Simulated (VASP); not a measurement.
Set up this calculation in VASP 6.6.1, as the native input.

```yaml
Task: single point
Functional: PBE
Potentials_or_basis: VASP PAW PBE potentials, release 64 (Cr_pv, Cd)
Cutoff: 520 eV
k_mesh: 4 × 4 × 4
Occupations: gaussian, width 0.1 eV
Spin: no spin polarisation
Dipole_correction: no
Further_INCAR_settings: ALGO = Normal; EDIFF = 1e-07; NBANDS = 32
```

The structure of Cr3Cd lies in POSCAR:

```
Cr3Cd
1.0
    3.7849599059      0.0000000000      0.0000000000
    0.0000000000      3.7849599059      0.0000000000
    0.0000000000      0.0000000000      3.7849599059
Cr Cd
3 1
Direct
    0.0000000000      0.5000000000      0.5000000000
    0.5000000000      0.0000000000      0.5000000000
    0.5000000000      0.5000000000      0.0000000000
    0.0000000000      0.0000000000      0.0000000000
```

These files were run (other wordings do the same):

INCAR

```
PREC     = Accurate       # precision mode
ENCUT    = 520            # plane-wave cutoff, eV
EDIFF    = 1E-7           # SCF threshold, eV
ISMEAR   = 0              # smearing method
SIGMA    = 0.1            # smearing width, eV
LREAL    = F              # projectors in reciprocal space
LASPH    = T              # aspherical terms in the spheres
NELM     = 60             # most SCF steps
ALGO     = Normal         # electronic algorithm
ISIF     = 2              # what is computed and relaxed
LWAVE    = F              # write WAVECAR
LCHARG   = T              # write CHGCAR
GGA      = PE             # functional
LELF     = T              # ELF
LVHAR    = T            
NBANDS   = 32             # bands
```

KPOINTS

```
regular mesh
0
Gamma
  4 4 4
```

Potentials or basis: VASP PAW PBE potentials, release 64 (Cr_pv, Cd).

Command:

```sh
$ cat potpaw_PBE.64/Cr_pv/POTCAR potpaw_PBE.64/Cd/POTCAR > POTCAR
$ mpirun -np 1 vasp_std > vasp.out
```

Results of the run:

```
Pressure               : 0.5 GPa
Band gap on the k mesh : zero (bands 24 and 25 overlap by 1.07 eV)
```

Caveat: the k points lie up to 0.42 Å⁻¹ apart, too coarse for converged energies and pressures of a metal; the run has no spin polarisation.

It took 13 s on 1 thread of Oxide Virtual Turin-like Processor (shared host), peak memory 0.12 GiB.
